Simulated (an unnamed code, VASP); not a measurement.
**One calculation of HfSiO4, two programs**

```
Hf Si O
1.0
    -3.30358    3.30358    2.99827
     3.30358   -3.30358    2.99827
     3.30358    3.30358   -2.99827
Hf Si O
2 2 8
Direct
  0.75000 0.25000 0.50000
  0.00000 0.00000 0.00000
  0.25000 0.75000 0.50000
  0.50000 0.50000 0.00000
  0.13442 0.31921 0.81521
  0.06921 0.75399 0.68479
  0.50399 0.31921 0.18479
  0.06921 0.38442 0.31521
  0.61558 0.93079 0.68479
  0.68079 0.86558 0.18479
  0.24601 0.93079 0.31521
  0.68079 0.49601 0.81521
```

Alike in both runs: functional PBE; dispersion D3(BJ); k mesh 6 × 6 × 6; occupations gaussian, width 0.02 eV; no spin polarisation.

The unnamed code relaxed the structure, and its values are those at the end. VASP's run is a single point on that final structure, the one shown.

|  | VASP | unnamed code |
| --- | --- | --- |
| version | VASP 6.6.1 | unnamed code |
| potentials or method | VASP PAW PBE potentials, release 64 (Hf_pv, Si, O) | scalar-relativistic, plane waves, PAW |
| plane-wave cutoff (eV) | 520 | 420 |
| valence electrons in the cell | 76 | 108 |

```tsv
	VASP	unnamed code	unnamed code less VASP
gap on the k mesh at the Fermi level (eV)	5.35	5.40	+0.056
least direct gap on the mesh (eV)	5.69	5.74	+0.052
pressure (GPa)	-1.6	0.0	+1.64
rms of the force components (eV/Å)	0.089	0.000	-0.0895
```

VASP's potentials hold 76 valence electrons a cell and the unnamed code's 108, so a difference there can come from the potentials and not from the codes.

Spin-orbit coupling is off throughout.

Time and hardware:

- unnamed code: 84 s of wall time on 2 threads of an Arm Neoverse V1, started by `dft run input.yaml --threads 2 --pin off --max-ram 5120MiB --backend cpu --events-out ev --progress --plain --runs-dir out`.

Each time is that of a single run on a host shared with other jobs, which can slow it. The unnamed code's time covers its whole relaxation, of 9 steps. The unnamed code was a development build.
